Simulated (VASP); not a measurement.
# Ga2SnSe: single point with PBE

Ga2SnSe:

```
CELL_PARAMETERS angstrom
3.75385 -1.89867 0.11653
3.75385 1.89867 0.11653
-0.27638 0.00000 7.14821
ATOMIC_POSITIONS crystal
Ga 0.32451 0.32451 0.77286
Ga 0.69287 0.69287 0.24714
Sn 0.99777 0.99777 0.04507
Se 0.65324 0.65324 0.58413
```

The cell was generated, and may not be a known phase.

```yaml
Program: VASP 6.6.1
Task: single point
Functional: PBE
Potentials_or_basis: VASP PAW PBE potentials, release 64 (Ga_d, Sn_d, Se)
Cutoff: 500 eV
k_mesh: 4 × 4 × 2
Occupations: gaussian, width 0.15 eV
Spin: no spin polarisation
```

```yaml
Pressure: -0.2 GPa
Largest_force: 0.071 eV/Å
Band_gap_on_the_k_mesh: zero (bands 23 and 24 overlap by 1.59 eV)
```

Forces on the atoms (eV/Å):
```
Ga  -0.059  0.000 -0.020
Ga  -0.029  0.000  0.027
Sn   0.067  0.000 -0.023
Se   0.021  0.000  0.016
```

Stress tensor (GPa, compression positive):
```
-0.11  0.00 -0.20
 0.00 -0.19  0.00
-0.20  0.00 -0.28
```

Levels at points of the mesh, in eV from the Fermi level:
| k point | band 21 | band 22 | band 23 | band 24 | band 25 | band 26 |
| --- | --- | --- | --- | --- | --- | --- |
| (0.00, 0.00, 0.00) | -1.67 | -1.02 | 0.52 | 1.94 | 2.26 | 3.27 |
| (0.50, 0.00, 0.00) | -3.25 | -2.31 | -0.94 | -0.47 | 1.14 | 2.23 |
| (0.50, 0.50, 0.00) | -2.74 | -2.33 | 0.07 | 0.97 | 1.95 | 3.64 |
| (0.00, 0.00, 0.50) | -1.65 | 0.29 | 0.78 | 2.05 | 2.38 | 3.39 |
| (0.50, 0.00, 0.50) | -3.12 | -2.78 | -1.05 | -0.81 | 1.15 | 1.70 |
| (0.50, 0.50, 0.50) | -2.34 | -2.24 | -1.30 | 0.47 | 0.94 | 3.27 |

Wall time 59 s on 1 thread of Intel(R) Xeon(R) Processor (Emerald Rapids), on a shared host, peak memory 0.24 GiB.

Caveat: the k points lie up to 0.46 Å⁻¹ apart, too coarse for converged energies and pressures of a metal; spin-orbit coupling is left out, which moves the levels of the heavy elements.
